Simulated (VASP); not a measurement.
Write the native input for VASP 6.6.1 that does the following.

| Quantity | Value |
| --- | --- |
| Task | single point |
| Functional | PBE |
| Potentials or basis | VASP PAW PBE potentials, release 64 (Li_sv, F) |
| Cutoff | 750 eV |
| k mesh | 10 × 10 × 10 |
| Occupations | gaussian, width 0.05 eV |
| Spin | no spin polarisation |
| Dipole correction | no |
| Further INCAR settings | ALGO = Normal; EDIFF = 1e-06; NBANDS = 12; ISYM = 0 |

The structure of LiF lies in POSCAR:

```
LiF
1.0
    0.0000000000      2.0140017468      2.0140017468
    2.0140017468      0.0000000000      2.0140017468
    2.0140017468      2.0140017468      0.0000000000
Li F
1 1
Direct
    0.0000000000      0.0000000000      0.0000000000
    0.5000000000      0.5000000000      0.5000000000
```

The input as run:

INCAR

```
PREC = Accurate ; ENCUT = 750
EDIFF = 1E-6 ; ISMEAR = 0
SIGMA = 0.05 ; LREAL = False
LASPH = True ; NELM = 120
ALGO = Normal ; ISIF = 2
LWAVE = False ; LCHARG = True
GGA = PE ; LELF = True
LVHAR = True ; ISYM = 0
NBANDS = 12 ; GGA_COMPAT = False
```

KPOINTS

```
regular mesh
0
Gamma
  10 10 10
```

Potentials or basis: VASP PAW PBE potentials, release 64 (Li_sv, F).

Command:

```bash
$ cat potpaw_PBE.64/Li_sv/POTCAR potpaw_PBE.64/F/POTCAR > POTCAR
$ mpirun -np 1 vasp_std > vasp.out
```

Results of the run:

```json
{"Pressure": "1.4 GPa", "Band gap on the k mesh": "9.08 eV"}
```

It took 2.3 min on 1 thread of Intel(R) Xeon(R) Platinum 8375C CPU @ 2.90GHz (Ice Lake), on a shared host, peak memory 0.26 GiB.
